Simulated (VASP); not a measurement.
# TiSi2 (Cmcm) in VASP: a series of runs, part 2 of 2

VASP 6.6.1. The steps go on from the part before.

## (3) Single point, PBE

The input, INCAR:

```
PREC = Accurate ; ENCUT = 520
EDIFF = 1E-6 ; ISMEAR = 0
SIGMA = 0.15 ; LREAL = False
LASPH = True ; NELM = 80
ALGO = Normal ; ISIF = 2
LWAVE = False ; LCHARG = True
GGA = PE ; LELF = True
LVHAR = True ; NBANDS = 29
```

The input, KPOINTS:

```
Automatic mesh
0
Gamma
  14 14 14
```

The input, POSCAR:

```
TiSi2
1.0
    1.7738039272     -6.7803428781      0.0000000000
    1.7738039272      6.7803428781      0.0000000000
    0.0000000000      0.0000000000      3.5792221412
Ti Si
2 4
Direct
    0.8968189479      0.1031810521      0.7500000000
    0.1031810521      0.8968189479      0.2500000000
    0.5591475243      0.4408524757      0.7500000000
    0.4408524757      0.5591475243      0.2500000000
    0.2498281361      0.7501718639      0.7500000000
    0.7501718639      0.2498281361      0.2500000000
```

Potentials or basis: VASP PAW PBE potentials, release 64 (Ti_sv, Si).

The run is started by

```sh
$ cat potpaw_PBE.64/Ti_sv/POTCAR potpaw_PBE.64/Si/POTCAR > POTCAR
$ mpirun -np 1 vasp_std > vasp.out
```

OUTCAR:

```text
PREC = Accurate
   ENCUT = 520
   EDIFF = 1E-6
   ISMEAR = 0
   LREAL = False
   LASPH = True
   NELM = 80
   ISIF = 2
   GGA = PE

 ion  position               nearest neighbor table
   1  0.897  0.103  0.750-   4 2.59   4 2.59   4 2.59   4 2.59   5 2.67   5 2.67   6 2.68   6 2.68
                             3 2.83   3 2.83
   2  0.103  0.897  0.250-   3 2.59   3 2.59   3 2.59   3 2.59   6 2.67   6 2.67   5 2.68   5 2.68
                             4 2.83   4 2.83
   3  0.559  0.441  0.750-   4 2.40   4 2.40   2 2.59   2 2.59   2 2.59   2 2.59   1 2.83   1 2.83
                             5 3.14   5 3.14   6 3.15   6 3.15
   4  0.441  0.559  0.250-   3 2.40   3 2.40   1 2.59   1 2.59   1 2.59   1 2.59   2 2.83   2 2.83
                             6 3.14   6 3.14   5 3.15   5 3.15
   5  0.250  0.750  0.750-   6 2.52   6 2.52   6 2.52   6 2.52   1 2.67   1 2.67   2 2.68   2 2.68
                             3 3.14   3 3.14   4 3.15   4 3.15
   6  0.750  0.250  0.250-   5 2.52   5 2.52   5 2.52   5 2.52   2 2.67   2 2.67   1 2.68   1 2.68
                             4 3.14   4 3.14   3 3.15   3 3.15

  LATTYP: Found a base centered orthorhombic cell.
 ALAT       =     3.5476078544
 B/A-ratio  =     3.8224872401
 C/A-ratio  =     1.0089114378

  Lattice vectors:

 A1 = (   1.7738039272,  -6.7803428781,   0.0000000000)
 A2 = (   1.7738039272,   6.7803428781,   0.0000000000)
 A3 = (   0.0000000000,   0.0000000000,   3.5792221412)

Analysis of symmetry for initial positions (statically):
=====================================================================
 Subroutine PRICEL returns:
 Original cell was already a primitive cell.

 Routine SETGRP: Setting up the symmetry group for a
 base centered orthorhombic supercell.

 Subroutine GETGRP returns: Found  8 space group operations
 (whereof  4 operations were pure point group operations)
 out of a pool of  8 trial point group operations.

The static configuration has the point symmetry C_2h.
 The point group associated with its full space group is D_2h.

Analysis of symmetry for dynamics (positions and initial velocities):
=====================================================================
 Subroutine PRICEL returns:
 Original cell was already a primitive cell.

 Routine SETGRP: Setting up the symmetry group for a
 base centered orthorhombic supercell.

 Subroutine GETGRP returns: Found  8 space group operations
 (whereof  4 operations were pure point group operations)
 out of a pool of  8 trial point group operations.

The dynamic configuration has the point symmetry C_2h.
 The point group associated with its full space group is D_2h.

 Subroutine INISYM returns: Found  8 space group operations
 (whereof  4 operations are pure point group operations),
 and found     1 'primitive' translations

----------------------------------------------------------------------------------------

                                     Primitive cell

  volume of cell :      86.0946

  direct lattice vectors                    reciprocal lattice vectors
     1.773803927 -6.780342878  0.000000000     0.281880084 -0.073742583  0.000000000
     1.773803927  6.780342878  0.000000000     0.281880084  0.073742583  0.000000000
     0.000000000  0.000000000  3.579222141     0.000000000  0.000000000  0.279390315

  length of vectors
     7.008525517  7.008525517  3.579222141     0.291366351  0.291366351  0.279390315

[... 67 lines left out ...]
  0.214286  0.142857  0.000000      4.000000
  0.285714  0.142857  0.000000      4.000000
 [... further k-points ...]
   k-points           NKPTS =    456   k-points in BZ     NKDIM =    456   number of bands    NBANDS=     29
   number of dos      NEDOS =    301   number of ions     NIONS =      6
   total plane-waves  NPLWV =  81648
   dimension x,y,z NGX =    54 NGY =   54 NGZ =   28
   dimension x,y,z NGXF=   108 NGYF=  108 NGZF=   56
   ions per type =               2   4
   NGX,Y,Z   is equivalent  to a cutoff of  12.81, 12.81, 13.01 a.u.
   NGXF,Y,Z  is equivalent  to a cutoff of  25.62, 25.62, 26.01 a.u.
 SYSTEM =  unknown system
   PREC   = accura    normal or accurate (medium, high low for compatibility)
   ISTART =      0    job   : 0-new  1-cont  2-samecut
   ICHARG =      2    charge: 1-file 2-atom 10-const
   ISPIN  =      1    spin polarized calculation?
   LNONCOLLINEAR =      F non collinear calculations
   LSORBIT =      F    spin-orbit coupling
   LASPH  =      T    aspherical Exc in radial PAW
   ENCUT  =  520.0 eV  38.22 Ry    6.18 a.u.  13.03 13.03  6.65*2*pi/ulx,y,z
   NELM   =     80;   NELMIN=  2; NELMDL= -5     # of ELM steps
   EDIFF  = 0.1E-05   stopping-criterion for ELM
   LREAL  =      F    real-space projection
   EDIFFG = 0.1E-04   stopping-criterion for IOM
   NSW    =      0    number of steps for IOM
   IBRION =     -1    ionic relax: 0-MD 1-quasi-New 2-CG
   NFREE  =      0    steps in history (QN), initial steepest desc. (CG)
   ISIF   =      2    stress and relaxation
   ISYM   =      2    0-nonsym 1-usesym 2-fastsym
   POTIM  = 0.5000    time-step for ionic-motion
   TEBEG  =    0.0;   TEEND  =   0.0 temperature during run
   PSTRESS=    0.0 pullay stress
   NELECT =      40.0000    total number of electrons
   NUPDOWN=      -1.0000    fix difference up-down
   EMIN   =  10.00;   EMAX   =-10.00  energy-range for DOS
   EFERMI =   0.00;   METHOD = LEGACY
   ISMEAR =     0;   SIGMA  =   0.15  broadening in eV -4-tet -1-fermi 0-gaus
   EFERMI_NEDOS =   21; number of points for ismear=-14 and -15
   IALGO  =     38    algorithm
   IMIX   =      4    mixing-type and parameters
     AMIX     =   0.40;   BMIX     =  1.00
     AMIX_MAG =   1.60;   BMIX_MAG =  1.00
  volume/ion in A,a.u.               =      14.35        96.83
  Fermi-wavevector in a.u.,A,eV,Ry     =   1.267952  2.396082 21.874122  1.607703
  Thomas-Fermi vector in A             =   2.401073
   LORBIT       =      0    0 simple, 1 ext, 2 COOP (PROOUT), +10 PAW based schemes
   GGA     = PE    functional components
   LHFCALC =     F    Hartree Fock is set to
   AEXX    =    0.0000 exact exchange contribution
   IVDW    =     0    specifies the selected vdW correction
   LEPSILON=     F    determine dielectric tensor
   LRPA    =     F    only Hartree local field effects (RPA)
 non-spin polarized calculation
 Gauss-broadening in eV      SIGMA  =   0.15
  energy-cutoff  :      520.00
  volume of cell :       86.09
 maximum number of plane-waves:      2340
 NGX is ok and might be reduce to    54

 number of electron      40.0000005 magnetization

 Free energy of the ion-electron system (eV)
  ---------------------------------------------------
  ext. energy  EPLUGINS =         0.00000000
  ---------------------------------------------------
  free energy    TOTEN  =       -40.75680905 eV

  energy without entropy =      -40.73881893  energy(sigma->0) =      -40.74781399

 E-fermi :  10.3960     XC(G=0): -11.5891

 val. band max:       10.3960097509   @ k =  -0.3571   0.2857   0.2857
 cond. band min:      10.3994127067   @ k =   0.0714  -0.0000   0.1429
 fundamental gap:      0.0034029559
 Fermi energy:        10.3960104999

 k-point     1 :       0.0000    0.0000    0.0000
  band No.  band energies     occupation
      1     -46.4502      2.00000
      2     -46.4414      2.00000
      3     -22.7942      2.00000
      4     -22.7617      2.00000
      5     -22.7507      2.00000
      6     -22.7495      2.00000
[... 757 lines left out ...]
     28      13.3521      0.00000
     29      13.8316      0.00000

 [... further k-points ...]

------------------------ aborting loop because EDIFF is reached ----------------------------------------

  FORCE on cell =-STRESS in cart. coord.  units (eV):
  Direction    XX          YY          ZZ          XY          YZ          ZX
  --------------------------------------------------------------------------------------
  -------------------------------------------------------------------------------------
  Total       -0.0333651      0.0069635      0.0092067      0.0000000      0.0000000      0.0000000
  in kB       -0.6209081      0.1295869      0.1713314      0.0000000      0.0000000      0.0000000
  external PRESSURE =      -0.1066633 kB  Pullay stress =       0.0000000 kB

 VOLUME and BASIS-vectors are now :
 -----------------------------------------------------------------------------
  energy-cutoff  :      520.00
  volume of cell :       86.09
      direct lattice vectors                 reciprocal lattice vectors
     1.773803927 -6.780342878  0.000000000     0.281880084 -0.073742583  0.000000000
     1.773803927  6.780342878  0.000000000     0.281880084  0.073742583  0.000000000
     0.000000000  0.000000000  3.579222141     0.000000000  0.000000000  0.279390315

 POSITION                                       TOTAL-FORCE (eV/Angst)
 -----------------------------------------------------------------------------------
      1.77380     -5.38114      2.68442         0.000000     -0.000113     -0.000000
      1.77380      5.38114      0.89481         0.000000      0.000113      0.000000
      1.77380     -0.80208      2.68442         0.000000      0.003402     -0.000000
      1.77380      0.80208      0.89481         0.000000     -0.003402     -0.000000
      1.77380      3.39250      2.68442         0.000000      0.010121     -0.000000
      1.77380     -3.39250      0.89481         0.000000     -0.010121     -0.000000
 -----------------------------------------------------------------------------------
    total drift:                                0.000000     -0.000000     -0.000000

  FREE ENERGIE OF THE ION-ELECTRON SYSTEM (eV)
  ---------------------------------------------------
  free  energy   TOTEN  =       -40.7568090479 eV

  energy  without entropy=      -40.7388189260  energy(sigma->0) =      -40.74781399
```

OSZICAR:

```text
N       E                     dE             d eps       ncg     rms          rms(c)
DAV:   1     0.389084412681E+03    0.38908E+03   -0.18882E+04 26480   0.146E+03
DAV:   2     0.155780988709E+01   -0.38753E+03   -0.37665E+03 26668   0.427E+02
DAV:   3    -0.410157210549E+02   -0.42574E+02   -0.41766E+02 43540   0.119E+02
DAV:   4    -0.445309343618E+02   -0.35152E+01   -0.34903E+01 37889   0.303E+01
DAV:   5    -0.447320976677E+02   -0.20116E+00   -0.20109E+00 39789   0.617E+00    0.186E+01
DAV:   6    -0.416657679102E+02    0.30663E+01   -0.40107E+01 37056   0.422E+01    0.793E+00
DAV:   7    -0.408643781268E+02    0.80139E+00   -0.99364E+00 36066   0.226E+01    0.559E+00
DAV:   8    -0.407602855104E+02    0.10409E+00   -0.91622E-01 35420   0.695E+00    0.951E-01
DAV:   9    -0.407562866516E+02    0.39989E-02   -0.74163E-02 38062   0.192E+00    0.647E-01
DAV:  10    -0.407569360769E+02   -0.64943E-03   -0.11336E-02 37551   0.774E-01    0.223E-01
DAV:  11    -0.407568385570E+02    0.97520E-04   -0.27809E-03 37324   0.391E-01    0.505E-02
DAV:  12    -0.407568075159E+02    0.31041E-04   -0.24107E-04 34855   0.118E-01    0.110E-02
DAV:  13    -0.407568091601E+02   -0.16442E-05   -0.12978E-05 36221   0.228E-02    0.517E-03
DAV:  14    -0.407568090479E+02    0.11220E-06   -0.71305E-06 30472   0.188E-02
   1 F= -.40756809E+02 E0= -.40747814E+02  d E =-.179901E-01
```

stdout:

```text
POSCAR found type information on POSCAR TiSi
 POSCAR found :  2 types and       6 ions
 scaLAPACK will be used
 LDA part: xc-table for (Slater+PW92), standard interpolation
 POSCAR, INCAR and KPOINTS ok, starting setup
 FFT: planning ... GRIDC
 FFT: planning ... GRID_SOFT
 FFT: planning ... GRID
 WAVECAR not read
 entering main loop
```

Run time: 30 min. Hardware: 1 thread of Intel Xeon 8259CL, shared host; peak memory 0.97 GiB.

What came out:

- Free energy: -40.7568 eV
- Pressure: 0.0 GPa
- Largest force: 0.010 eV/Å
- Band gap on the k mesh: zero (bands 20 and 21 overlap by 1.02 eV)

Forces on the atoms (eV/Å):
```
Ti   0.000  0.000  0.000
Ti   0.000  0.000  0.000
Si   0.000  0.003  0.000
Si   0.000 -0.003  0.000
Si   0.000  0.010  0.000
Si   0.000 -0.010  0.000
```

Levels at points of the mesh, in eV from the Fermi level:
| k point | band 17 | band 18 | band 19 | band 20 | band 21 | band 22 | band 23 | band 24 |
| --- | --- | --- | --- | --- | --- | --- | --- | --- |
| (0.00, 0.00, 0.00) | -2.12 | -2.05 | -2.03 | 0.46 | 0.70 | 0.80 | 0.88 | 1.32 |
| (0.50, 0.00, 0.00) | -1.66 | -1.43 | -0.64 | -0.56 | -0.52 | 1.17 | 1.44 | 1.63 |
| (0.50, 0.50, 0.00) | -2.47 | -1.91 | -1.15 | 0.38 | 0.64 | 0.73 | 0.89 | 1.09 |
| (0.00, 0.00, 0.50) | -1.59 | -1.59 | -0.05 | -0.05 | 0.85 | 0.85 | 1.48 | 1.48 |
| (0.50, 0.00, 0.50) | -3.18 | -3.18 | -2.42 | -2.42 | 1.73 | 1.73 | 1.85 | 1.85 |
| (0.50, 0.50, 0.50) | -2.03 | -2.03 | -0.86 | -0.86 | 0.46 | 0.46 | 1.65 | 1.65 |

The gap in the log of VASP goes by the Fermi energy; the results here count the filled bands.